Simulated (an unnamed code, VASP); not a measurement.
## CaCu4Bi in VASP and in the unnamed code

```
Ca Cu Bi
1.0
     5.50136    0.00000    0.00000
    -2.75068    4.76432    0.00000
     0.00000    0.00000    4.26444
Ca Cu Bi
1 4 1
Direct
  0.00000 0.00000 0.00000
  0.66667 0.33333 0.00000
  0.96807 0.48403 0.50000
  0.51597 0.48403 0.50000
  0.51597 0.03193 0.50000
  0.33333 0.66667 0.00000
```

Change from the starting cell: species swapped into the HoCo4Ni type (P-6m2, No. 187).

Alike in both runs: functional PBE; k mesh 6 × 6 × 4; occupations gaussian, width 0.1 eV; no spin polarisation.

The unnamed code relaxed the structure, and its values are those at the end. VASP's run is a single point on that final structure, the one shown.

```csv
,VASP,unnamed code
version,VASP 6.6.1,unnamed code
potentials or method,"VASP PAW PBE potentials, release 64 (Ca_sv, Cu, Bi_d)","scalar-relativistic, plane waves, PAW"
plane-wave cutoff (eV),520,420
valence electrons in the cell,69,101
```

```csv
,VASP,unnamed code,unnamed code less VASP
gap on the k mesh at the Fermi level (eV),none,none,-
pressure (GPa),0.2,0.1,-0.15
rms of the force components (eV/Å),0.002,0.006,+0.0040
```

A gap of «none» marks a metal or a gap that the smearing closes. VASP's potentials hold 69 valence electrons a cell and the unnamed code's 101, so a difference there can come from the potentials and not from the codes.

The k mesh is coarse, so the values compare programs but aren't converged. Spin-orbit coupling is off throughout.

Run times:

|  | VASP | unnamed code |
| --- | --- | --- |
| wall time | not given | 43 s |
| run on | 1 core | 1 thread |
| processor | Intel Xeon 6975P-C (Granite Rapids) | Intel Xeon 6975P-C (Granite Rapids) |
| launch command | `mpirun -np 1 vasp_std > vasp.out` | `dft run input.yaml --threads 1 --pin off --max-ram 2560MiB --backend cpu --events-out ev --progress --plain --runs-dir out` |

Each time is that of a single run on a host shared with other jobs, which can slow it. The unnamed code's time covers its whole relaxation, of 6 steps. The unnamed code was a development build.
